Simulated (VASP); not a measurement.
Wanted: the native input for a VASP 6.6.1 run.

```yaml
Task: single point
Functional: PBE
Potentials_or_basis: VASP PAW PBE potentials, release 64 (Sc_sv, Ge_d)
Cutoff: 500 eV
k_mesh: 4 × 4 × 6
Occupations: gaussian, width 0.1 eV
Spin: no spin polarisation
Dipole_correction: no
Further_INCAR_settings: ALGO = Normal; EDIFF = 1e-06; NBANDS = 32
```

The structure of Sc3Ge lies in POSCAR:

```
Sc3Ge
1.0
    4.3706224278      0.0000000000      0.0000000000
    0.0000000000      4.3706224278      0.0000000000
    0.0000000000      0.0000000000      4.3105370372
Sc Ge
3 1
Direct
    0.0000000000      0.0000000000      0.5000000000
    0.0000000000      0.5000000000      0.0000000000
    0.5000000000      0.0000000000      0.0000000000
    0.5000000000      0.5000000000      0.5000000000
```

The cell was generated, and may not be a known phase.

The input as run:

INCAR

```
PREC = Accurate ; ENCUT = 500
EDIFF = 1E-6 ; ISMEAR = 0
SIGMA = 0.1 ; LREAL = False
LASPH = True ; NELM = 120
ALGO = Normal ; ISIF = 2
LWAVE = False ; LCHARG = True
GGA = PE ; LELF = True
LVHAR = True ; NBANDS = 32
GGA_COMPAT = False
```

KPOINTS

```
Automatic mesh
0
Gamma
  4 4 6
```

Potentials or basis: VASP PAW PBE potentials, release 64 (Sc_sv, Ge_d).

Launch:

```sh
$ cat potpaw_PBE.64/Sc_sv/POTCAR potpaw_PBE.64/Ge_d/POTCAR > POTCAR
$ mpirun -np 1 vasp_std > vasp.out
```

It gave:

| Item | Value |
| --- | --- |
| Pressure | 0.1 GPa |
| Band gap on the k mesh | zero (an odd number of electrons rules out a gap without spin polarisation) |

It took 38 s on 1 thread of Intel(R) Xeon(R) Processor (Emerald Rapids), on a shared host, peak memory 0.2 GiB.
